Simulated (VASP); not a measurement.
# GaCo4 (F-43m) in VASP: further runs

GaCo4 is run at these levels: PBE; tasks: single point, relaxation of cell and atoms.

All numbers are computed with VASP 6.6.1; they aren't measurements. Logs are shortened: lines on timing, memory, paths and dates and some standing lists are left out, and cuts for length are marked.

## (1) The cell of the first run

The structure is cubic, space group F-43m (No. 216). The conventional cell has a = 6.640 Å, b = 6.640 Å, c = 6.640 Å, α = 90.00°, β = 90.00°, γ = 90.00°. Within 3.6 Å of Ga (site symmetry -43m) lie 12 Co at 2.75 Å. Within 3.1 Å of Co (site symmetry 3m) lie 6 Co at 2.35 Å and 3 Ga at 2.75 Å.

The cell was generated, and may not be a known phase.

## (2) Single point, PBE, collinear spin, ferromagnetic start

INCAR

```
PREC     = Accurate       # precision mode
ENCUT    = 520            # plane-wave cutoff, eV
EDIFF    = 1E-6           # SCF threshold, eV
ISMEAR   = 0              # smearing method
SIGMA    = 0.1            # smearing width, eV
LREAL    = False          # projectors in reciprocal space
LASPH    = True           # aspherical terms in the spheres
NELM     = 150            # most SCF steps
ALGO     = Normal         # electronic algorithm
ISIF     = 2              # what is computed and relaxed
LWAVE    = False          # write WAVECAR
LCHARG   = False          # write CHGCAR
ISPIN    = 2              # spin polarisation
MAGMOM   = 0 3 3 3 3      # initial moments
LORBIT   = 11             # projections on sites
LMAXMIX  = 4              # l up to which the mixer works
GGA      = PE             # functional
NBANDS   = 36             # bands
```

KPOINTS

```
Automatic mesh
0
Gamma
  6 6 6
```

POSCAR

```
GaCo4
1.0
    0.0000000000      3.3200468757      3.3200468757
    3.3200468757      0.0000000000      3.3200468757
    3.3200468757      3.3200468757      0.0000000000
Ga Co
1 4
Direct
    0.0000000000      0.0000000000      0.0000000000
    0.6249133601      0.6249133601      0.6249133601
    0.6249133601      0.6249133601      0.1252599197
    0.6249133601      0.1252599197      0.6249133601
    0.1252599197      0.6249133601      0.6249133601
```

Potentials or basis: VASP PAW PBE potentials, release 64 (Ga_d, Co).

The run is started by

```
> cat potpaw_PBE.64/Ga_d/POTCAR potpaw_PBE.64/Co/POTCAR > POTCAR
> mpirun -np 1 vasp_std > vasp.out
```

OUTCAR:

```text
PREC = Accurate
   ENCUT = 520
   EDIFF = 1E-6
   ISMEAR = 0
   LREAL = False
   LASPH = True
   NELM = 150
   ISIF = 2
   ISPIN = 2
   LORBIT = 11
   GGA = PE

 ion  position               nearest neighbor table
   1  0.000  0.000  0.000-   3 2.75   4 2.75   5 2.75   2 2.75   2 2.75   2 2.75   5 2.75   3 2.75
                             3 2.75   4 2.75   4 2.75   5 2.75
   2  0.625  0.625  0.625-   3 2.35   4 2.35   5 2.35   5 2.35   4 2.35   3 2.35   1 2.75   1 2.75
                             1 2.75
   3  0.625  0.625  0.125-   2 2.35   4 2.35   5 2.35   4 2.35   5 2.35   2 2.35   1 2.75   1 2.75
                             1 2.75
   4  0.625  0.125  0.625-   2 2.35   3 2.35   5 2.35   5 2.35   3 2.35   2 2.35   1 2.75   1 2.75
                             1 2.75
   5  0.125  0.625  0.625-   2 2.35   3 2.35   4 2.35   4 2.35   3 2.35   2 2.35   1 2.75   1 2.75
                             1 2.75

  LATTYP: Found a face centered cubic cell.
 ALAT       =     6.6400937514

  Lattice vectors:

 A1 = (   0.0000000000,   3.3200468757,   3.3200468757)
 A2 = (   3.3200468757,   0.0000000000,   3.3200468757)
 A3 = (   3.3200468757,   3.3200468757,   0.0000000000)

Analysis of symmetry for initial positions (statically):
=====================================================================
 Subroutine PRICEL returns:
 Original cell was already a primitive cell.

 Routine SETGRP: Setting up the symmetry group for a
 face centered cubic supercell.

 Subroutine GETGRP returns: Found 24 space group operations
 (whereof 24 operations were pure point group operations)
 out of a pool of 48 trial point group operations.

The static configuration has the point symmetry T_d .

Analysis of symmetry for dynamics (positions and initial velocities):
=====================================================================
 Subroutine PRICEL returns:
 Original cell was already a primitive cell.

 Routine SETGRP: Setting up the symmetry group for a
 face centered cubic supercell.

 Subroutine GETGRP returns: Found 24 space group operations
 (whereof 24 operations were pure point group operations)
 out of a pool of 48 trial point group operations.

The dynamic configuration has the point symmetry T_d .

Analysis of structural, dynamic, and magnetic symmetry:
=====================================================================
 Subroutine PRICEL returns:
 Original cell was already a primitive cell.

 Routine SETGRP: Setting up the symmetry group for a
 face centered cubic supercell.

 Subroutine GETGRP returns: Found 24 space group operations
 (whereof 24 operations were pure point group operations)
 out of a pool of 48 trial point group operations.

The overall configuration has the point symmetry T_d .

 Subroutine INISYM returns: Found 24 space group operations
 (whereof 24 operations are pure point group operations),
 and found     1 'primitive' translations

----------------------------------------------------------------------------------------

                                     Primitive cell

  volume of cell :      73.1918

  direct lattice vectors                    reciprocal lattice vectors
     0.000000000  3.320046876  3.320046876    -0.150600283  0.150600283  0.150600283
     3.320046876  0.000000000  3.320046876     0.150600283 -0.150600283  0.150600283
     3.320046876  3.320046876  0.000000000     0.150600283  0.150600283 -0.150600283

  length of vectors
     4.695255319  4.695255319  4.695255319     0.260847342  0.260847342  0.260847342

  position of ions in fractional coordinates (direct lattice)
     0.000000000  0.000000000  0.000000000
     0.624913360  0.624913360  0.624913360
     0.624913360  0.624913360  0.125259920
     0.624913360  0.125259920  0.624913360
     0.125259920  0.624913360  0.624913360

  ion indices of the primitive-cell ions
   primitive index   ion index
                 1           1
                 2           2
                 3           3
                 4           4
                 5           5

----------------------------------------------------------------------------------------

 KPOINTS: Automatic mesh

Automatic generation of k-mesh.
 Grid dimensions read from file:
 generate k-points for:    6    6    6

 Generating k-lattice:

  Cartesian coordinates                     Fractional coordinates (reciprocal lattice)
    -0.025100047  0.025100047  0.025100047     0.166666667  0.000000000  0.000000000
     0.025100047 -0.025100047  0.025100047     0.000000000  0.166666667  0.000000000
     0.025100047  0.025100047 -0.025100047     0.000000000  0.000000000  0.166666667

  Length of vectors
     0.043474557  0.043474557  0.043474557

  Shift w.r.t. Gamma in fractional coordinates (k-lattice)
     0.000000000  0.000000000  0.000000000

 Subroutine IBZKPT returns following result:
 ===========================================

 Found     16 irreducible k-points:

 Following reciprocal coordinates:
            Coordinates               Weight
  0.000000  0.000000  0.000000      1.000000
  0.166667  0.000000  0.000000      8.000000
  0.333333  0.000000  0.000000      8.000000
  0.500000  0.000000  0.000000      4.000000
  0.166667  0.166667  0.000000      6.000000
  0.333333  0.166667  0.000000     24.000000
[... 8 lines left out ...]
 -0.333333  0.333333  0.166667     24.000000
 -0.333333  0.500000  0.166667     12.000000
   k-points           NKPTS =     16   k-points in BZ     NKDIM =     16   number of bands    NBANDS=     36
   number of dos      NEDOS =    301   number of ions     NIONS =      5
   total plane-waves  NPLWV =  46656
   dimension x,y,z NGX =    36 NGY =   36 NGZ =   36
   dimension x,y,z NGXF=    72 NGYF=   72 NGZF=   72
   ions per type =               1   4
   NGX,Y,Z   is equivalent  to a cutoff of  12.75, 12.75, 12.75 a.u.
   NGXF,Y,Z  is equivalent  to a cutoff of  25.49, 25.49, 25.49 a.u.
 SYSTEM =  unknown system
   PREC   = accura    normal or accurate (medium, high low for compatibility)
   ISTART =      0    job   : 0-new  1-cont  2-samecut
   ICHARG =      2    charge: 1-file 2-atom 10-const
   ISPIN  =      2    spin polarized calculation?
   LNONCOLLINEAR =      F non collinear calculations
   LSORBIT =      F    spin-orbit coupling
   LASPH  =      T    aspherical Exc in radial PAW
   ENCUT  =  520.0 eV  38.22 Ry    6.18 a.u.   8.73  8.73  8.73*2*pi/ulx,y,z
   NELM   =    150;   NELMIN=  2; NELMDL= -5     # of ELM steps
   EDIFF  = 0.1E-05   stopping-criterion for ELM
   LREAL  =      F    real-space projection
   EDIFFG = 0.1E-04   stopping-criterion for IOM
   NSW    =      0    number of steps for IOM
   IBRION =     -1    ionic relax: 0-MD 1-quasi-New 2-CG
   NFREE  =      0    steps in history (QN), initial steepest desc. (CG)
   ISIF   =      2    stress and relaxation
   ISYM   =      2    0-nonsym 1-usesym 2-fastsym
   POTIM  = 0.5000    time-step for ionic-motion
   TEBEG  =    0.0;   TEEND  =   0.0 temperature during run
   PSTRESS=    0.0 pullay stress
   NELECT =      49.0000    total number of electrons
   NUPDOWN=      -1.0000    fix difference up-down
   EMIN   =  10.00;   EMAX   =-10.00  energy-range for DOS
   EFERMI =   0.00;   METHOD = LEGACY
   ISMEAR =     0;   SIGMA  =   0.10  broadening in eV -4-tet -1-fermi 0-gaus
   EFERMI_NEDOS =   21; number of points for ismear=-14 and -15
   IALGO  =     38    algorithm
   IMIX   =      4    mixing-type and parameters
     AMIX     =   0.40;   BMIX     =  1.00
     AMIX_MAG =   1.60;   BMIX_MAG =  1.00
  volume/ion in A,a.u.               =      14.64        98.78
  Fermi-wavevector in a.u.,A,eV,Ry     =   1.432142  2.706355 27.905954  2.051030
  Thomas-Fermi vector in A             =   2.551801
   LORBIT       =     11    0 simple, 1 ext, 2 COOP (PROOUT), +10 PAW based schemes
   GGA     = PE    functional components
   LHFCALC =     F    Hartree Fock is set to
   AEXX    =    0.0000 exact exchange contribution
   IVDW    =     0    specifies the selected vdW correction
   LEPSILON=     F    determine dielectric tensor
   LRPA    =     F    only Hartree local field effects (RPA)
 spin polarized calculation
 Gauss-broadening in eV      SIGMA  =   0.10
  energy-cutoff  :      520.00
  volume of cell :       73.19
 maximum number of plane-waves:      1994
   NGX = 17   NGY = 17   NGZ = 17

 number of electron      49.0000000 magnetization      12.0000000

 number of electron      48.9999987 magnetization       6.6175745

 Free energy of the ion-electron system (eV)
  ---------------------------------------------------
  ext. energy  EPLUGINS =         0.00000000
  ---------------------------------------------------
  free energy    TOTEN  =       -28.92419414 eV

  energy without entropy =      -28.89666743  energy(sigma->0) =      -28.91043078

 E-fermi :   6.7922     XC(G=0): -11.5823

 val. band max:        6.7639568780   @ k =   0.3333   0.1667   0.0000
 cond. band min:       6.8001472421   @ k =  -0.3333   0.3333   0.1667
 fundamental gap:      0.0361903641
 Fermi energy:         6.7922459915

 spin component 1

 k-point     1 :       0.0000    0.0000    0.0000
  band No.  band energies     occupation
      1      -7.6958      1.00000
      2      -7.6958      1.00000
      3      -7.6876      1.00000
      4      -7.6876      1.00000
      5      -7.6876      1.00000
      6      -2.0720      1.00000
[... 28 lines left out ...]
     35      12.5467      0.00000
     36      12.5467      0.00000

 k-point     2 :       0.1667    0.0000    0.0000
  band No.  band energies     occupation
      1      -7.6968      1.00000
      2      -7.6968      1.00000
      3      -7.6881      1.00000
      4      -7.6865      1.00000
      5      -7.6865      1.00000
      6      -1.8017      1.00000
[... 538 lines left out ...]
 k-point    16 :      -0.3333    0.5000    0.1667
  band No.  band energies     occupation
      1      -7.7044      1.00000
      2      -7.6969      1.00000
      3      -7.6890      1.00000
      4      -7.6841      1.00000
      5      -7.6815      1.00000
      6       0.1810      1.00000
[... 28 lines left out ...]
     35      16.6965      0.00000
     36      17.3208      0.00000
 Fermi energy:         6.7922459915

 spin component 2

 k-point     1 :       0.0000    0.0000    0.0000
  band No.  band energies     occupation
      1      -7.7046      1.00000
      2      -7.7046      1.00000
      3      -7.6969      1.00000
      4      -7.6969      1.00000
      5      -7.6969      1.00000
      6      -2.0733      1.00000
[... 28 lines left out ...]
     35      12.9944      0.00000
     36      12.9944      0.00000

 k-point     2 :       0.1667    0.0000    0.0000
  band No.  band energies     occupation
      1      -7.7056      1.00000
      2      -7.7056      1.00000
      3      -7.6973      1.00000
      4      -7.6957      1.00000
      5      -7.6957      1.00000
      6      -1.8030      1.00000
[... 538 lines left out ...]
 k-point    16 :      -0.3333    0.5000    0.1667
  band No.  band energies     occupation
      1      -7.7129      1.00000
      2      -7.7054      1.00000
      3      -7.6983      1.00000
      4      -7.6931      1.00000
      5      -7.6904      1.00000
      6       0.2353      1.00000
[... 28 lines left out ...]
     35      16.9468      0.00000
     36      17.5428      0.00000

------------------------ aborting loop because EDIFF is reached ----------------------------------------

  FORCE on cell =-STRESS in cart. coord.  units (eV):
  Direction    XX          YY          ZZ          XY          YZ          ZX
  --------------------------------------------------------------------------------------
  -------------------------------------------------------------------------------------
  Total       -0.2053015     -0.2053015     -0.2053015      0.0000000      0.0000000      0.0000000
  in kB       -4.4940722     -4.4940722     -4.4940722      0.0000000      0.0000000      0.0000000
  external PRESSURE =      -4.4940722 kB  Pullay stress =       0.0000000 kB

 VOLUME and BASIS-vectors are now :
 -----------------------------------------------------------------------------
  energy-cutoff  :      520.00
  volume of cell :       73.19
      direct lattice vectors                 reciprocal lattice vectors
     0.000000000  3.320046876  3.320046876    -0.150600283  0.150600283  0.150600283
     3.320046876  0.000000000  3.320046876     0.150600283 -0.150600283  0.150600283
     3.320046876  3.320046876  0.000000000     0.150600283  0.150600283 -0.150600283

 POSITION                                       TOTAL-FORCE (eV/Angst)
 -----------------------------------------------------------------------------------
      0.00000      0.00000      0.00000         0.000000      0.000000      0.000000
      4.14948      4.14948      4.14948        -0.001833     -0.001833     -0.001833
      2.49061      2.49061      4.14948         0.001833      0.001833     -0.001833
      2.49061      4.14948      2.49061         0.001833     -0.001833      0.001833
      4.14948      2.49061      2.49061        -0.001833      0.001833      0.001833
 -----------------------------------------------------------------------------------
    total drift:                               -0.000001     -0.000001     -0.000002

  FREE ENERGIE OF THE ION-ELECTRON SYSTEM (eV)
  ---------------------------------------------------
  free  energy   TOTEN  =       -28.9241941405 eV

  energy  without entropy=      -28.8966674264  energy(sigma->0) =      -28.91043078

 total charge

# of ion       s       p       d       tot
------------------------------------------
    1        0.875   0.664   9.981  11.520
    2        0.515   0.458   7.271   8.244
    3        0.515   0.458   7.271   8.244
    4        0.515   0.458   7.271   8.244
    5        0.515   0.458   7.271   8.244
--------------------------------------------------
tot          2.935   2.495  39.065  44.495

 magnetization (x)

# of ion       s       p       d       tot
------------------------------------------
    1        0.030  -0.085  -0.006  -0.061
    2        0.001  -0.024   1.720   1.698
    3        0.001  -0.024   1.720   1.698
    4        0.001  -0.024   1.720   1.698
    5        0.001  -0.024   1.720   1.698
--------------------------------------------------
tot          0.035  -0.180   6.875   6.730
```

Run time: 60 s. Hardware: 1 thread of AMD EPYC 9R45 (Zen 5), shared host; peak memory 0.24 GiB.

Results:

```
Free energy                                           : -28.9242 eV
Pressure                                              : -0.4 GPa
Largest force                                         : 0.003 eV/Å
Net moment                                            : 6.62 μB per cell
Site moments                                          : Ga -0.06; Co +1.70 μB
Valence electrons inside the program's atomic spheres : Ga 11.52; Co 8.24
```

Forces on the atoms (eV/Å):
```
Ga   0.000  0.000  0.000
Co  -0.002 -0.002 -0.002
Co   0.002  0.002 -0.002
Co   0.002 -0.002  0.002
Co  -0.002  0.002  0.002
```

## (3) Relaxation of cell and atoms, PBE, collinear spin, ferromagnetic start

This run uses another cell than the first one, of 11.62 Å³/atom.

INCAR

```
SYSTEM = GaCo4
PREC = Accurate
ENCUT = 600
EDIFF = 1E-7
ISMEAR = 0
SIGMA = 0.1
LREAL = .False.
LASPH = .True.
NELM = 150
ALGO = Fast
ISIF = 3
LWAVE = .False.
LCHARG = .False.
ISPIN = 2
MAGMOM = 0 3 3 3 3
LORBIT = 11
LMAXMIX = 4
GGA = PE
IBRION = 2
NSW = 90
EDIFFG = -0.04
```

KPOINTS

```
Automatic mesh
0
Gamma
  6 6 6
  0 0 0
```

POSCAR

```
GaCo4
1.0
    0.0000000000      3.0737719300      3.0737719300
    3.0737719300      0.0000000000      3.0737719300
    3.0737719300      3.0737719300      0.0000000000
Ga Co
1 4
Direct
    0.0000000000      0.0000000000      0.0000000000
    0.6162708000      0.6162708000      0.6162708000
    0.6162708000      0.6162708000      0.1511876100
    0.6162708000      0.1511876100      0.6162708000
    0.1511876100      0.6162708000      0.6162708000
```

Potentials or basis: VASP PAW PBE potentials, release 64 (Ga_d, Co).

The run is started by

```
> cat potpaw_PBE.64/Ga_d/POTCAR potpaw_PBE.64/Co/POTCAR > POTCAR
> mpirun -np 1 vasp_std > vasp.out
```

Wall time 13 min (1 thread of AMD EPYC 9R45 (Zen 5), shared host); peak memory 0.25 GiB.

Results (log left out):

| Property | Result |
| --- | --- |
| Free energy | -28.9197 eV |
| Relaxed volume | 14.58 Å³/atom |
| Relaxed cell | a = 4.689 Å, b = 4.689 Å, c = 4.689 Å, α = 60.00°, β = 60.00°, γ = 60.00° |
| Space group after relaxing (to 0.1 Å) | F-43m (No. 216) |
| Energy gained by relaxing | 553.6 meV/atom |
| Ionic steps | 11 |
| Pressure after relaxing | -0.1 GPa |
| Largest force after relaxing | 0.010 eV/Å |
| Net moment | 6.60 μB per cell |
| Site moments | Ga -0.06; Co +1.69 μB |
| Valence electrons inside the program's atomic spheres | Ga 11.52; Co 8.25 |

Forces in eV/Å, atoms in the order of the input:
```
Ga   0.000  0.000  0.000
Co   0.006  0.006  0.006
Co  -0.006 -0.006  0.006
Co  -0.006  0.006 -0.006
Co   0.006 -0.006 -0.006
```

Step by step:
| step | energy change (eV) | largest force (eV/Å) | pressure (GPa) | volume (Å³) |
| --- | --- | --- | --- | --- |
| 1 | 0.0000 | 7.2769 | 47.29 | 58.08 |
| 2 | 1.7875 | 8.0964 | 8.31 | 91.93 |
| 3 | -2.2695 | 3.0940 | 10.24 | 68.72 |
| 4 | -2.3357 | 2.6301 | 11.79 | 67.56 |
| 5 | -2.3651 | 1.9963 | 14.46 | 66.16 |
| 6 | -2.5726 | 0.5176 | -8.15 | 79.14 |
| 7 | -2.7655 | 0.1854 | -0.52 | 73.22 |
| 8 | -2.7653 | 0.2104 | -0.28 | 73.08 |
| 9 | -2.7674 | 0.0194 | 0.57 | 72.53 |
| 10 | -2.7677 | 0.0440 | 0.33 | 72.68 |
| 11 | -2.7680 | 0.0101 | -0.07 | 72.92 |

Final structure:
```
Ga Co
1.0
     0.00000    3.31590    3.31590
     3.31590    0.00000    3.31590
     3.31590    3.31590    0.00000
Ga Co
1 4
Direct
  0.00000 0.00000 0.00000
  0.62488 0.62488 0.62488
  0.62488 0.62488 0.12537
  0.62488 0.12537 0.62488
  0.12537 0.62488 0.62488
```

Levels at points of the mesh, in eV from the Fermi level:
Spin up:
```
           k point  band 26  band 27  band 28  band 29  band 30  band 31
(0.00, 0.00, 0.00)    -0.15     0.81     1.29     1.29     1.29     3.05
(0.50, 0.00, 0.00)    -1.46    -0.16     1.11     1.60     1.60     4.06
(0.50, 0.50, 0.00)    -1.49    -1.48    -0.28     1.08     1.08     1.85
```
Spin down:
```csv
k point,band 18,band 19,band 20,band 21,band 22,band 23,band 24,band 25
"(0.00, 0.00, 0.00)",0.41,0.46,0.46,0.46,0.56,0.56,0.95,1.48
"(0.50, 0.00, 0.00)",-1.19,-1.19,-0.63,-0.63,0.36,0.38,0.38,0.54
"(0.50, 0.50, 0.00)",-0.94,-0.92,-0.92,-0.87,-0.39,-0.39,0.35,0.35
```

Caveat: the volume moved by over 15 % at a fixed basis, so the end points are rough.

(Part 1 of 2 ends here.)
